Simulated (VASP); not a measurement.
Write the native input for VASP 6.6.1 that does the following.

- Task: single point
- Functional: PBE
- Potentials or basis: VASP PAW PBE potentials, release 64 (Cu, Ga_d, Ag, Sn_d, Au)
- Cutoff: 520 eV
- k mesh: 4 × 4 × 3
- Occupations: gaussian, width 0.1 eV
- Spin: no spin polarisation
- Dipole correction: no
- Further INCAR settings: ALGO = Fast; EDIFF = 1e-06; NBANDS = 84; ISYM = 0

The structure of Ga3CuAg5Sn2Au lies in POSCAR:

```
Ga3CuAg5Sn2Au
1.0
   -4.2267627413     -4.2529162842      0.0545923367
   -0.0386333340      4.2361854917      4.1797003138
   -4.1833529694      4.2541091824     -4.1713567443
Cu Ga Ag Sn Au
1 3 5 2 1
Direct
    0.3354324094      0.1613507684      0.6782428381
    0.5041025891      0.0196867211      0.9893073786
    0.0061951054      0.0178239466      0.0047715199
    0.1782130247      0.8583515317      0.3702556176
    0.6576306114      0.3299778169      0.3336365805
    0.4956154407      0.4877794463      0.9875499246
    0.8243175417      0.6504117531      0.6603814699
    0.3318845255      0.6557318564      0.6600289844
    0.6462951921      0.8213089428      0.3077653179
    0.8302195519      0.1461143376      0.6506319003
    0.0197145822      0.5348472740      0.0256190518
    0.1724844590      0.3092276335      0.3355877329
```

The input as run:

INCAR

```
SYSTEM = Ga3CuAg5Sn2Au
ALGO = Fast ; EDIFF = 1E-6
ENCUT = 520 ; GGA = PE
ISIF = 2 ; ISMEAR = 0
ISYM = 0 ; LASPH = .TRUE.
LCHARG = .TRUE. ; LELF = .TRUE.
LREAL = .FALSE. ; LVHAR = .TRUE.
LWAVE = .FALSE. ; NBANDS = 84
NELM = 80 ; PREC = Accurate
SIGMA = 0.1
```

KPOINTS

```
k-points
0
G
  4 4 3
  0 0 0
```

Potentials or basis: VASP PAW PBE potentials, release 64 (Cu, Ga_d, Ag, Sn_d, Au).

Launch:

```bash
$ cat potpaw_PBE.64/Cu/POTCAR potpaw_PBE.64/Ga_d/POTCAR potpaw_PBE.64/Ag/POTCAR potpaw_PBE.64/Sn_d/POTCAR potpaw_PBE.64/Au/POTCAR > POTCAR
$ mpirun -np 1 vasp_std > vasp.out
```

It gave:

```yaml
Pressure: 0.0 GPa
Largest_force: 0.028 eV/Å
Band_gap_on_the_k_mesh: zero (bands 72 and 73 overlap by 1.33 eV)
```

Caveat: spin-orbit coupling is left out, which moves the levels of the heavy elements.

Wall time 21 min on 1 thread of Intel(R) Xeon(R) Platinum 8375C CPU @ 2.90GHz (Ice Lake) (shared host), peak memory 0.65 GiB.
